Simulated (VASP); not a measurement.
A run of VASP 6.6.1 is set up as follows.

INCAR

```
ALGO = Normal
EDIFF = 1E-6
ENCUT = 500
GGA = PE
GGA_COMPAT = False
ISIF = 2
ISMEAR = 0
LASPH = True
LCHARG = True
LELF = True
LREAL = False
LVHAR = True
LWAVE = False
NBANDS = 26
NELM = 120
PREC = Accurate
SIGMA = 0.01
```

KPOINTS

```
k-points
0
Gamma
  6 6 4
```

The input POSCAR:

```
InGaP2
1.0
    4.0440880956      0.0000000000      0.0000000000
    0.0000000000      4.0440880956      0.0000000000
    0.0000000000      0.0000000000      5.7596399975
Ga P In
1 2 1
Direct
    0.0000000000      0.0000000000      0.0000000000
    0.0000000000      0.5000000000      0.2291933904
    0.5000000000      0.0000000000      0.7708066096
    0.5000000000      0.5000000000      0.5000000000
```

Potentials or basis: VASP PAW PBE potentials, release 64 (Ga_d, P, In_d).

The run is started by

```console
$ cat potpaw_PBE.64/Ga_d/POTCAR potpaw_PBE.64/P/POTCAR potpaw_PBE.64/In_d/POTCAR > POTCAR
$ mpirun -np 1 vasp_std > vasp.out
```

Predict the pressure.

0.0 GPa.

Predict the band gap on the k mesh.

0.75 eV, direct.

Forces on the atoms (eV/Å):
```
Ga   0.000  0.000  0.000
P    0.000  0.000  0.002
P    0.000  0.000 -0.002
In   0.000  0.000  0.000
```

Caveat: spin-orbit coupling is left out, which moves the levels of the heavy elements. A k mesh can miss the band edges.

Time and hardware: the PBE single point behind this (4 atoms in its input) took 35 s of wall time on one MPI rank of Intel Xeon 6975P-C (Granite Rapids). The host was shared, so the time is rough.
